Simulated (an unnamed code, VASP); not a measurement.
## Ta in VASP and in the unnamed code

INCAR

```
  ALGO = Normal
  EDIFF = 1E-6
  ENCUT = 500
  GGA = PS
  GGA_COMPAT = F
  ISIF = 2
  ISMEAR = 0
  LASPH = T
  LCHARG = T
  LELF = T
  LREAL = F
  LVHAR = T
  LWAVE = F
  NBANDS = 18
  NELM = 120
  PREC = Accurate
  SIGMA = 0.1
```

Contents of KPOINTS:

```
k-points
0
Gamma
  6 6 4
```

File POSCAR:

```
Ta
1.0
    3.4480212600      0.0000000000      0.0000000000
   -1.7240106300      2.9860740040      0.0000000000
    0.0000000000      0.0000000000      5.2971106800
Ta
2
Direct
    0.3333333333      0.6666666667      0.7500000000
    0.6666666667      0.3333333333      0.2500000000
```

Input for the unnamed code:

```yaml
crystal:
  lattice:
    - [3.44802126, 0.0, 0.0]
    - [-1.72401063, 2.986074004, 0.0]
    - [0.0, 0.0, 5.29711068]
  atoms:
    - { symbol: Ta, position: [0.3333333333, 0.6666666667, 0.75] }
    - { symbol: Ta, position: [0.6666666667, 0.3333333333, 0.25] }
basis:
  ecutwfc: 420
kpoints:
  mp_grid: { grid: [6, 6, 4] }
hamiltonian:
  xc: pbesol
scf:
  occupations: { method: gaussian, width: 0.1 }
output:
  forces: true
  stress: true
  eigenvalues: true
```

Alike in both runs: task single point; functional PBEsol; k mesh 6 × 6 × 4; occupations gaussian, width 0.1 eV; no spin polarisation.

|  | VASP | unnamed code |
| --- | --- | --- |
| version | VASP 6.6.1 | unnamed code |
| potentials or method | VASP PAW PBE potentials, release 64 (Ta_pv) | scalar-relativistic, plane waves, PAW |
| plane-wave cutoff (eV) | 500 | 420 |
| valence electrons in the cell | 22 | 26 |

```csv
,VASP,unnamed code,unnamed code less VASP
gap on the k mesh at the Fermi level (eV),none,none,-
pressure (GPa),-36.2,-36.2,+0.05
"traceless stress, the component that is largest in VASP (GPa)",2.05,2.07,+0.024
```

VASP's potentials were made for PBE, not for PBEsol. A gap of «none» marks a metal or a gap that the smearing closes. Both programs put the cell under strong tension, so it lies far from rest at this level. VASP's potentials hold 22 valence electrons a cell and the unnamed code's 26, so a difference there can come from the potentials and not from the codes.

Neither program's run includes spin-orbit coupling. Noted on VASP's run: the cell as given lies far from equilibrium.

Cost of the runs:

- unnamed code: 5.5 s of wall time on 1 thread (processor not recorded), started by `dft run input.yaml --threads 1 --pin off --max-ram 1331MiB --backend cpu --events-out ev --progress --plain --runs-dir out`.

Each run was timed once on a host shared with other jobs, which can slow it. A run may also have computed things that aren't shown. The unnamed code was a development build. These times show the scale of the cost.
